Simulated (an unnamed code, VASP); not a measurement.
**LiTa3O4 in VASP and in the unnamed code**

```
Li Ta O
1.0
     2.87516    0.00286   -0.00540
    -0.08532    2.92224    0.00471
    -0.37829   -0.49998   10.85217
Li Ta O
1 3 4
Direct
  0.79504 0.98093 0.85975
  0.63427 0.05828 0.38407
  0.34353 0.43958 0.59789
  0.08712 0.51295 0.08630
  0.85752 0.95505 0.68357
  0.59522 0.02210 0.14352
  0.56490 0.48902 0.94878
  0.12240 0.54209 0.29610
```

Change from the starting cell: the structure that the rattled cell fell into.

Alike in both runs: functional PBE; k mesh 10 × 10 × 4; occupations gaussian, width 0.1 eV; no spin polarisation.

The unnamed code relaxed the structure, and its values are those at the end. VASP's run is a single point on that final structure, the one shown.

|  | VASP | unnamed code |
| --- | --- | --- |
| version | VASP 6.6.1 | unnamed code |
| potentials or method | VASP PAW PBE potentials, release 64 (Li_sv, Ta_pv, O) | scalar-relativistic, plane waves, PAW |
| plane-wave cutoff (eV) | 520 | 420 |
| valence electrons in the cell | 60 | 66 |

|  | VASP | unnamed code | unnamed code less VASP |
| --- | --- | --- | --- |
| gap on the k mesh at the Fermi level (eV) | none | none | - |
| rms of the force components (eV/Å) | 0.018 | 0.001 | -0.0169 |

A gap of «none» marks a metal or a gap that the smearing closes. VASP's potentials hold 60 valence electrons a cell and the unnamed code's 66, so a difference there can come from the potentials and not from the codes.

Spin-orbit coupling is off throughout. Noted on VASP's run: the cutoff is under 1.25 times that of the potentials, so the pressure is a little rough.

Run times:

|  | VASP | unnamed code |
| --- | --- | --- |
| wall time | not given | 15 min |
| run on | 1 core | 1 thread |
| processor | AMD EPYC 9R45 (Zen 5) | Intel Xeon at 2.7 GHz |
| launch command | `mpirun -np 1 vasp_std > vasp.out` | `dft run input.yaml --threads 1 --pin off --max-ram 2560MiB --backend cpu --events-out ev --progress --plain --runs-dir out` |

Each run was timed once on a shared host, so it is rough. The unnamed code's time covers its whole relaxation, of 13 steps. The unnamed code was a development build.
